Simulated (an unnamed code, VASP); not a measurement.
# One calculation of Te2Mo, two programs

File INCAR:

```
PREC = Accurate ; ENCUT = 600
EDIFF = 1E-6 ; ISMEAR = -1
SIGMA = 0.05 ; LREAL = F
LASPH = T ; NELM = 80
ALGO = Normal ; ISIF = 3
LWAVE = F ; LCHARG = F
GGA = PS ; IBRION = 2
NSW = 100 ; EDIFFG = -0.002
```

KPOINTS

```
regular mesh
0
Gamma
  8 8 2
```

Contents of POSCAR:

```
Te2Mo
1.0
    3.5182000000      0.0000000000      0.0000000000
   -1.7591000000      3.0468505756      0.0000000000
    0.0000000000      0.0000000000     13.9736000000
Te Mo
4 2
Direct
    0.3333333333      0.6666666667      0.6210000000
    0.6666666667      0.3333333333      0.1210000000
    0.3333333333      0.6666666667      0.8790000000
    0.6666666667      0.3333333333      0.3790000000
    0.3333333333      0.6666666667      0.2500000000
    0.6666666667      0.3333333333      0.7500000000
```

Input for the unnamed code:

```yaml
crystal:
  lattice:
    - [3.5182, 0.0, 0.0]
    - [-1.7591, 3.0468505756, 0.0]
    - [0.0, 0.0, 13.9736]
  atoms:
    - { symbol: Te, position: [0.333333333333, 0.666666666667, 0.621] }
    - { symbol: Te, position: [0.666666666667, 0.333333333333, 0.121] }
    - { symbol: Te, position: [0.333333333333, 0.666666666667, 0.879] }
    - { symbol: Te, position: [0.666666666667, 0.333333333333, 0.379] }
    - { symbol: Mo, position: [0.333333333333, 0.666666666667, 0.25] }
    - { symbol: Mo, position: [0.666666666667, 0.333333333333, 0.75] }
kpoints:
  mp_grid: { grid: [8, 8, 2] }
scf:
  occupations: { method: fermi_dirac, width: 0.05 }
hamiltonian:
  xc: pbesol
  pseudopotentials: { kind: paw }
relax:
  f_tol: 0.002
  max_steps: 80
  cell: {}
output:
  forces: true
  stress: true
  write_density: true
  write_potential: true
  elf: true
  volumetric_format: npy
```

Alike in both runs: task relaxation of cell and atoms; functional PBEsol; k mesh 8 × 8 × 2; occupations fermi-dirac, width 0.05 eV; no spin polarisation.

```csv
,VASP,unnamed code
version,VASP 6.6.1,unnamed code
potentials or method,"VASP PAW PBE potentials, release 64 (Te, Mo_sv)","PAW with the unnamed code's default frozen-core files, scalar-relativistic"
plane-wave cutoff (eV),600,420
valence electrons in the cell,52,92
```

|  | VASP | unnamed code | unnamed code less VASP |
| --- | --- | --- | --- |
| relaxed volume (Å³/atom) | 24.67 | 24.69 | +0.021 |
| relaxed length of the cell vector where the two differ most in proportion (Å) | 14.000 | 14.009 | +0.0095 |

VASP's potentials were made for PBE, not for PBEsol. VASP's potentials hold 52 valence electrons a cell and the unnamed code's 92, so a difference there can come from the potentials and not from the codes.

Spin-orbit coupling is off throughout.

Run times:

|  | unnamed code | VASP |
| --- | --- | --- |
| wall time | 22 s | not given |
| run on | 2 threads | 1 core |
| processor | Arm Neoverse V1 | Intel Xeon Platinum 8259CL (Skylake/Cascade Lake) |
| launch command | `dft run input.yaml --threads 2 --pin off --max-ram 6144MiB --backend cpu --events-out ev --progress --plain --runs-dir out` | `mpirun -np 1 vasp_std > vasp.out` |

Each time is that of a single run on a host shared with other jobs, which can slow it. The unnamed code's time covers its whole relaxation, of 5 steps. The unnamed code was a development build.
